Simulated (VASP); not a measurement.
Set up this calculation in VASP 6.6.1, as the native input.

- Task: single point
- Functional: LDA
- Potentials or basis: VASP PAW LDA potentials, release 64 (Ca_sv, Sn_d, F)
- Cutoff: 600 eV
- k mesh: 4 × 4 × 3
- Occupations: gaussian, width 0.01 eV
- Spin: no spin polarisation
- Dipole correction: no
- Further INCAR settings: ALGO = Normal; EDIFF = 1e-06; NBANDS = 35

The structure of CaSnF4 lies in POSCAR:

```
CaSnF4
1.0
    3.9192718673      0.0000000000      0.0000000000
    0.0000000000      3.9192718673      0.0000000000
    0.0000000000      0.0000000000      6.0346379733
Ca Sn F
1 1 4
Direct
    0.0000000000      0.0000000000      0.5000000000
    0.5000000000      0.5000000000      0.0000000000
    0.5000000000      0.0000000000      0.2657000000
    0.5000000000      0.0000000000      0.7343000000
    0.0000000000      0.5000000000      0.7343000000
    0.0000000000      0.5000000000      0.2657000000
```

One way to write it, as run:

INCAR

```
SYSTEM = CaSnF4
PREC = Accurate
ENCUT = 600
EDIFF = 1E-6
ISMEAR = 0
SIGMA = 0.01
LREAL = .FALSE.
LASPH = .TRUE.
NELM = 120
ALGO = Normal
ISIF = 2
LWAVE = .FALSE.
LCHARG = .FALSE.
GGA = CA
NBANDS = 35
GGA_COMPAT = .FALSE.
```

KPOINTS

```
Automatic mesh
0
G
  4 4 3
  0 0 0
```

Potentials or basis: VASP PAW LDA potentials, release 64 (Ca_sv, Sn_d, F).

Command:

```console
$ cat potpaw_LDA.64/Ca_sv/POTCAR potpaw_LDA.64/Sn_d/POTCAR potpaw_LDA.64/F/POTCAR > POTCAR
$ mpirun -np 1 vasp_std > vasp.out
```

Results of the run:

The pressure is -7.5 GPa and the largest force is 0.015 eV/Å. The band gap on the k mesh is 3.41 eV (least direct gap 3.58 eV).

Caveat: the stress differs along the axes, from -11 to -5 GPa; spin-orbit coupling is left out, which moves the levels of the heavy elements.

Wall time 32 s on 1 thread of Intel(R) Xeon(R) Processor (Emerald Rapids), on a shared host, peak memory 0.2 GiB.
